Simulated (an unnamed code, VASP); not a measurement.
**Ge: VASP beside the unnamed code**

```xyz
2
Lattice="0.0000 3.0825 2.4044 3.0825 0.0000 2.4044 3.0825 3.0825 0.0000" Properties=species:S:1:pos:R:3 pbc="T T T"
Ge    3.0825    3.0825    2.4044
Ge    4.6238    4.6238    3.6065
```

Alike in both runs: task single point; functional r2SCAN; k mesh 12 × 12 × 12; occupations gaussian, width 0.03 eV; no spin polarisation.

|  | VASP | unnamed code |
| --- | --- | --- |
| version | VASP 6.6.1 | unnamed code |
| potentials or method | VASP PAW PBE potentials, release 64 (Ge_d) | scalar-relativistic, plane waves, PAW |
| plane-wave cutoff (eV) | 520 | 500 |
| valence electrons in the cell | 28 | 28 |

```csv
,VASP,unnamed code,unnamed code less VASP
gap on the k mesh at the Fermi level (eV),none,none,-
pressure (GPa),-1.0,-0.9,+0.03
"traceless stress, the component that is largest in VASP (GPa)",6.69,6.74,+0.053
```

VASP's potentials were made for PBE, not for r2SCAN. A gap of «none» marks a metal or a gap that the smearing closes.

Time and hardware:

|  | VASP | unnamed code |
| --- | --- | --- |
| wall time | not given | 21 s |
| run on | 1 core | 1 thread |
| processor | Intel Xeon Platinum 8259CL (Skylake/Cascade Lake) | Intel Xeon at 2.5 GHz (Skylake/Cascade Lake) |
| launch command | `mpirun -np 1 vasp_std > vasp.out` | `dft run input.yaml --threads 1 --pin off --max-ram 2560MiB --backend cpu --events-out ev --progress --plain --runs-dir out` |

Each time is that of a single run on a shared host, so it is rough. A run may also have computed things that aren't shown. The unnamed code was a development build. These times show the scale of the cost.
